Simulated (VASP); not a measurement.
# In3Ga5N8 (Cm) in VASP: single point with PBEsol

Aim: the single point of In3Ga5N8 with PBEsol.

All numbers are computed with VASP 6.6.1; they aren't measurements. Logs are shortened: lines on timing, memory, paths and dates and some standing lists are left out, and cuts for length are marked.

### Step 1. The cell of the first run

The structure is monoclinic, space group Cm (No. 8). Conventional cell: a = 11.549 Å, b = 6.615 Å, c = 5.363 Å, α = 90.00°, β = 90.13°, γ = 90.00°. Within 2.8 Å of In (site symmetry 1) lie 4 N at 2.10 to 2.15 Å. In (site symmetry m) has 4 N at 2.13 to 2.14 Å within 2.8 Å. Ga (site symmetry m) has 4 N at 1.92 to 2.00 Å within 2.5 Å. Ga (site symmetry m) has 4 N at 1.91 to 1.98 Å within 2.5 Å. Within 2.6 Å of Ga (site symmetry m) lie 4 N at 1.93 to 2.03 Å. Ga (site symmetry 1) has 4 N at 1.96 to 2.02 Å within 2.6 Å. Within 2.6 Å of N (site symmetry 1) lie 2 Ga at 1.96 Å and 2 In at 2.13 to 2.15 Å. Within 2.7 Å of N (site symmetry m) lie 4 Ga at 2.00 to 2.03 Å.

### Step 2. Single point, PBEsol

File INCAR:

```
  PREC = Accurate
  ENCUT = 520
  EDIFF = 1E-7
  ISMEAR = 0
  SIGMA = 0.02
  LREAL = Auto
  LASPH = T
  NELM = 60
  ALGO = Normal
  ISIF = 2
  LWAVE = F
  LCHARG = F
  GGA = PS
  NBANDS = 86
```

File KPOINTS:

```
Automatic mesh
0
Gamma
  6 6 6
```

File POSCAR:

```
In3Ga5N8
1.0
   -0.0051991127     -0.0030017091     -5.3631096467
    3.3471274301      5.7515150960      0.0064014384
    3.3073944683     -5.7285752599      0.0000000000
In Ga N
3 5 8
Direct
    0.0012417436      0.1601760693      0.3248651143
    0.0012417436      0.1601760693      0.8353109549
    0.5014845743      0.3425903509      0.6712951755
    0.0047450633      0.6654135244      0.3327067622
    0.0018985697      0.6712481336      0.8356240668
    0.4999980402      0.3387099172      0.1693549586
    0.5021040453      0.8290365537      0.6650635761
    0.5021040453      0.8290365537      0.1639729776
    0.6011908934      0.1551399790      0.3123538310
    0.6011908934      0.1551399790      0.8427861480
    0.6318144099      0.6678522957      0.3339261478
    0.6365693332      0.6914436321      0.8457218160
    0.1041925778      0.3546700271      0.6773350136
    0.1401045550      0.3574515012      0.1787257506
    0.1350597561      0.8109577069      0.6547331295
    0.1350597561      0.8109577069      0.1562245774
```

Potentials or basis: VASP PAW PBE potentials, release 64 (In_d, Ga_d, N).

Launch:

```
cat potpaw_PBE.64/In_d/POTCAR potpaw_PBE.64/Ga_d/POTCAR potpaw_PBE.64/N/POTCAR > POTCAR
mpirun -np 1 vasp_std > vasp.out
```

OUTCAR:

```text
PREC = Accurate
   ENCUT = 520
   EDIFF = 1E-7
   ISMEAR = 0
   LREAL = Auto
   LASPH = T
   NELM = 60
   ISIF = 2
   GGA = PS

 ion  position               nearest neighbor table
   1  0.001  0.160  0.325-  13 2.10  14 2.11  16 2.14   9 2.15   2 3.24   5 3.25   8 3.29   6 3.29
                             8 3.30   6 3.31   4 3.32   4 3.34   3 3.34   3 3.34   2 3.38   5 3.40
   2  0.001  0.160  0.835-  13 2.10  14 2.11  15 2.14  10 2.15   1 3.24   5 3.25   7 3.29   6 3.29
                             7 3.30   6 3.31   4 3.32   4 3.34   3 3.34   3 3.34   1 3.38   5 3.40
   3  0.501  0.343  0.671-  10 2.13   9 2.13  13 2.13  12 2.14   8 3.26   7 3.26   5 3.28   5 3.29
                             6 3.31   6 3.31   2 3.34   1 3.34   2 3.34   1 3.34   7 3.40   8 3.40
   4  0.005  0.665  0.333-  14 1.92  15 1.98  16 1.98  11 2.00   2 3.32   1 3.32   1 3.34   2 3.34
[... 9 lines left out ...]
   9  0.601  0.155  0.312-   6 1.96   8 1.96   3 2.13   1 2.15
  10  0.601  0.155  0.843-   6 1.96   7 1.96   3 2.13   2 2.15
  11  0.632  0.668  0.334-   4 2.00   8 2.02   7 2.02   6 2.03
  12  0.637  0.691  0.846-   5 1.96   7 1.97   8 1.97   3 2.14
  13  0.104  0.355  0.677-   5 1.91   2 2.10   1 2.10   3 2.13
  14  0.140  0.357  0.179-   4 1.92   6 1.93   1 2.11   2 2.11
  15  0.135  0.811  0.655-   7 1.97   5 1.98   4 1.98   2 2.14
  16  0.135  0.811  0.156-   8 1.97   5 1.98   4 1.98   1 2.14

  LATTYP: Found a base centered monoclinic cell.
 ALAT       =    11.5489169608
 B/A-ratio  =     0.5727627066
 C/A-ratio  =     0.4643823334
 COS(beta)  =    -0.0022279673

  Lattice vectors:

 A1 = (   3.3471274301,   5.7515150960,   0.0064014384)
 A2 = (   6.6545218984,   0.0229398361,   0.0064014384)
 A3 = (  -0.0051991127,  -0.0030017091,  -5.3631096467)

Analysis of symmetry for initial positions (statically):
=====================================================================
 Subroutine PRICEL returns:
 Original cell was already a primitive cell.

 Routine SETGRP: Setting up the symmetry group for a
 base centered monoclinic supercell.

 Subroutine GETGRP returns: Found  2 space group operations
 (whereof  2 operations were pure point group operations)
 out of a pool of  4 trial point group operations.

The static configuration has the point symmetry C_1h.

Analysis of symmetry for dynamics (positions and initial velocities):
=====================================================================
 Subroutine PRICEL returns:
 Original cell was already a primitive cell.

 Routine SETGRP: Setting up the symmetry group for a
 base centered monoclinic supercell.

[... 140 lines left out ...]
   POTIM  = 0.5000    time-step for ionic-motion
   TEBEG  =    0.0;   TEEND  =   0.0 temperature during run
   PSTRESS=    0.0 pullay stress
   NELECT =     144.0000    total number of electrons
   NUPDOWN=      -1.0000    fix difference up-down
   EMIN   =  10.00;   EMAX   =-10.00  energy-range for DOS
   EFERMI =   0.00;   METHOD = LEGACY
   ISMEAR =     0;   SIGMA  =   0.02  broadening in eV -4-tet -1-fermi 0-gaus
   EFERMI_NEDOS =   21; number of points for ismear=-14 and -15
   IALGO  =     38    algorithm
   IMIX   =      4    mixing-type and parameters
     AMIX     =   0.40;   BMIX     =  1.00
     AMIX_MAG =   1.60;   BMIX_MAG =  1.00
  volume/ion in A,a.u.               =      12.80        86.40
  Fermi-wavevector in a.u.,A,eV,Ry     =   1.455620  2.750723 28.828419  2.118829
  Thomas-Fermi vector in A             =   2.572633
   LORBIT       =      0    0 simple, 1 ext, 2 COOP (PROOUT), +10 PAW based schemes
   GGA     = PS    functional components
   LHFCALC =     F    Hartree Fock is set to
   AEXX    =    0.0000 exact exchange contribution
   IVDW    =     0    specifies the selected vdW correction
   LEPSILON=     F    determine dielectric tensor
   LRPA    =     F    only Hartree local field effects (RPA)
 non-spin polarized calculation
 Gauss-broadening in eV      SIGMA  =   0.02
  energy-cutoff  :      520.00
  volume of cell :      204.85
 maximum number of plane-waves:      5560
   NGX = 19   NGY = 25   NGZ = 25

 number of electron     144.0000012 magnetization

 Free energy of the ion-electron system (eV)
  ---------------------------------------------------
  ext. energy  EPLUGINS =         0.00000000
  ---------------------------------------------------
  free energy    TOTEN  =       -99.67473215 eV

  energy without entropy =      -99.67473215  energy(sigma->0) =      -99.67473215

 E-fermi :   6.0853     XC(G=0): -11.5521

 val. band max:        5.9512910272   @ k =   0.0000   0.0000   0.0000
 cond. band min:       6.6681831310   @ k =   0.0000   0.0000   0.0000
 fundamental gap:      0.7168921038
 Fermi energy:         6.0853182218

 k-point     1 :       0.0000    0.0000    0.0000
  band No.  band energies     occupation
      1      -9.6259      2.00000
      2      -9.2807      2.00000
      3      -9.1665      2.00000
      4      -9.0988      2.00000
      5      -9.0938      2.00000
      6      -8.9984      2.00000
[... 2077 lines left out ...]
     83      13.0045      0.00000
     84      13.1459      0.00000

 [... further k-points ...]

 [bands above 84 left out]

------------------------ aborting loop because EDIFF is reached ----------------------------------------

  FORCE on cell =-STRESS in cart. coord.  units (eV):
  Direction    XX          YY          ZZ          XY          YZ          ZX
  --------------------------------------------------------------------------------------
  -------------------------------------------------------------------------------------
  Total       -0.0379678      0.0014961      0.0183388     -0.0341767     -0.0104477     -0.0180943
  in kB       -0.2969495      0.0117011      0.1434295     -0.2672993     -0.0817123     -0.1415171
  external PRESSURE =      -0.0472730 kB  Pullay stress =       0.0000000 kB

 VOLUME and BASIS-vectors are now :
 -----------------------------------------------------------------------------
  energy-cutoff  :      520.00
  volume of cell :      204.85
      direct lattice vectors                 reciprocal lattice vectors
    -0.005199113 -0.003001709 -5.363109647     0.000179012  0.000103352 -0.186459220
     3.347127430  5.751515096  0.006401438     0.149975450  0.086588367 -0.000193853
     3.307394468 -5.728575260  0.000000000     0.150575927 -0.087628422 -0.000096926

 POSITION                                       TOTAL-FORCE (eV/Angst)
 -----------------------------------------------------------------------------------
      1.61058     -0.93976     -0.00563         0.011515      0.003610     -0.001888
      3.29883     -3.86389     -0.00563         0.008884      0.008167     -0.001888
      3.36432     -1.87666     -2.68732         0.001224      0.000706      0.007709
      3.32759      1.92119     -0.02119        -0.014511     -0.008378     -0.005432
      5.01048     -0.92625     -0.00589        -0.018335     -0.010586     -0.008149
      1.69123      0.97643     -2.67938        -0.013566     -0.007832      0.010474
[... 8 lines left out ...]
      4.87914      0.91314     -0.71915        -0.015487     -0.008601     -0.004319
      3.23037      3.76889     -0.71915        -0.015192     -0.009112     -0.004319
 -----------------------------------------------------------------------------------
    total drift:                                0.027896      0.016052      0.013977

  FREE ENERGIE OF THE ION-ELECTRON SYSTEM (eV)
  ---------------------------------------------------
  free  energy   TOTEN  =       -99.6747321460 eV

  energy  without entropy=      -99.6747321460  energy(sigma->0) =      -99.67473215
```

OSZICAR:

```text
N       E                     dE             d eps       ncg     rms          rms(c)
DAV:   1     0.207668630565E+04    0.20767E+04   -0.61113E+04 12556   0.285E+03
DAV:   2     0.446252239678E+03   -0.16304E+04   -0.15508E+04 11696   0.829E+02
DAV:   3    -0.463269194954E+02   -0.49258E+03   -0.46414E+03 13604   0.308E+02
DAV:   4    -0.111167999916E+03   -0.64841E+02   -0.63432E+02 14746   0.111E+02
DAV:   5    -0.114914322234E+03   -0.37463E+01   -0.37070E+01 17296   0.288E+01    0.243E+01
DAV:   6    -0.990927699549E+02    0.15822E+02   -0.53005E+01 19152   0.591E+01    0.145E+01
DAV:   7    -0.998693637755E+02   -0.77659E+00   -0.10849E+01 13216   0.128E+01    0.565E+00
DAV:   8    -0.997175832824E+02    0.15178E+00   -0.78413E-01 16672   0.101E+01    0.315E+00
DAV:   9    -0.996705069541E+02    0.47076E-01   -0.17786E-01 16928   0.738E+00    0.676E-01
DAV:  10    -0.996723002033E+02   -0.17932E-02   -0.41168E-02 15150   0.383E+00    0.549E-01
DAV:  11    -0.996746400117E+02   -0.23398E-02   -0.22918E-02 16224   0.906E-01    0.322E-01
DAV:  12    -0.996746817542E+02   -0.41742E-04   -0.12368E-03 21258   0.515E-01    0.190E-01
DAV:  13    -0.996747153981E+02   -0.33644E-04   -0.57404E-04 21840   0.265E-01    0.279E-02
DAV:  14    -0.996747304393E+02   -0.15041E-04   -0.26745E-04 17100   0.139E-01    0.200E-02
DAV:  15    -0.996747306705E+02   -0.23116E-06   -0.30965E-05 15536   0.106E-01    0.109E-02
DAV:  16    -0.996747322338E+02   -0.15633E-05   -0.18898E-05 13896   0.265E-02    0.806E-03
DAV:  17    -0.996747322030E+02    0.30774E-07   -0.33066E-06 14728   0.245E-02    0.447E-03
DAV:  18    -0.996747321460E+02    0.56971E-07   -0.56507E-07 12280   0.153E-02
   1 F= -.99674732E+02 E0= -.99674732E+02  d E =-.163911E-23
```

stdout:

```text
POSCAR found type information on POSCAR InGaN
 POSCAR found :  3 types and      16 ions
 scaLAPACK will be used
 -----------------------------------------------------------------------------
|                                                                             |
|                                                                             |
|     You enforced a specific xc type in the INCAR file but a different       |
|     I HOPE YOU KNOW WHAT YOU ARE DOING!                                     |
|                                                                             |
 -----------------------------------------------------------------------------

 LDA part: xc-table for (Slater+PW92), standard interpolation
 POSCAR, INCAR and KPOINTS ok, starting setup
 FFT: planning ... GRIDC
 FFT: planning ... GRID_SOFT
 FFT: planning ... GRID
 WAVECAR not read
 entering main loop
```

Wall time 89 min (1 thread of Oxide Virtual Turin-like, shared host); peak memory 0.77 GiB.

Results:

* Free energy: -99.6747 eV
* Pressure: 0.0 GPa
* Largest force: 0.035 eV/Å
* Band gap on the k mesh: 0.72 eV

Forces in eV/Å, atoms in the order of the input:
```
In   0.012  0.004 -0.002
In   0.009  0.008 -0.002
In   0.001  0.001  0.008
Ga  -0.015 -0.008 -0.005
Ga  -0.018 -0.011 -0.008
Ga  -0.014 -0.008  0.010
Ga   0.010 -0.005 -0.002
Ga   0.001  0.011 -0.002
N   -0.023  0.009  0.014
N   -0.004 -0.024  0.014
N    0.002  0.001 -0.005
N    0.014  0.008 -0.007
N    0.028  0.016  0.014
N    0.025  0.015 -0.018
N   -0.015 -0.009 -0.004
N   -0.015 -0.009 -0.004
```

Levels at points of the mesh, in eV from the valence-band top:
```tsv
k point	band 70	band 71	band 72	band 73	band 74	band 75
(0.00, 0.00, 0.00)	-0.21	-0.15	0.00	0.72	3.18	4.20
(0.50, 0.00, 0.00)	-0.61	-0.59	-0.37	2.98	3.09	3.51
(0.00, 0.50, 0.00)	-0.85	-0.78	-0.25	3.06	3.25	4.78
(0.50, 0.50, 0.00)	-1.18	-1.05	-0.77	3.83	4.16	4.37
(0.00, 0.00, 0.50)	-0.78	-0.61	-0.47	3.10	3.13	4.65
(0.50, 0.00, 0.50)	-1.15	-1.13	-1.08	3.90	4.06	4.16
```

Caveat: semilocal functionals underestimate gaps, and a narrow one can read as zero; the PAW data sets were made with another functional, which shifts forces and pressure a little; spin-orbit coupling is left out, which moves the levels of the heavy elements.
